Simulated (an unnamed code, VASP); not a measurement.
## P in VASP and in the unnamed code

```
CELL_PARAMETERS angstrom
2.53213 0.00000 0.00566
0.00000 2.53201 0.00000
-0.01030 0.00000 5.17638
ATOMIC_POSITIONS crystal
P 0.00000 0.00000 0.25000
P 0.00000 0.00000 0.75000
```

Change from the starting cell: strain +0.040 along x and y, +0.080 along z, atoms carried along.

Alike in both runs: task single point; functional PBEsol; k mesh 24 × 24 × 12; occupations gaussian, width 0.15 eV; no spin polarisation.

|  | VASP | unnamed code |
| --- | --- | --- |
| version | VASP 6.6.1 | unnamed code |
| potentials or method | VASP PAW PBE potentials, release 64 (P) | scalar-relativistic, plane waves, PAW |
| plane-wave cutoff (eV) | 520 | 420 |
| valence electrons in the cell | 10 | 10 |

VASP gave:

```
gap on the k mesh at the Fermi level (eV)                     : none
pressure (GPa)                                                : -13.4
traceless stress, the component that is largest in VASP (GPa) : -0.81
```

Problem. Which values does the unnamed code return?

Solution. gap on the k mesh at the Fermi level (eV): none; pressure (GPa): -13.5; traceless stress, the component that is largest in VASP (GPa): -0.81.

VASP's potentials were made for PBE, not for PBEsol. A gap of «none» marks a metal or a gap that the smearing closes.

Cost of the runs:

|  | VASP | unnamed code |
| --- | --- | --- |
| wall time | not given | 12 s |
| run on | 1 core | 2 threads |
| processor | Intel Xeon 8259CL | Intel Xeon Platinum 8488C (Sapphire Rapids) |
| launch command | `mpirun -np 1 vasp_std > vasp.out` | `dft run input.yaml --threads 2 --pin off --max-ram 5120MiB --backend cpu --events-out ev --progress --plain --runs-dir out` |

Each run was timed once on a host shared with other jobs, which can slow it. A time includes anything else that the run computed. The unnamed code was a development build. These times show the scale of the cost.
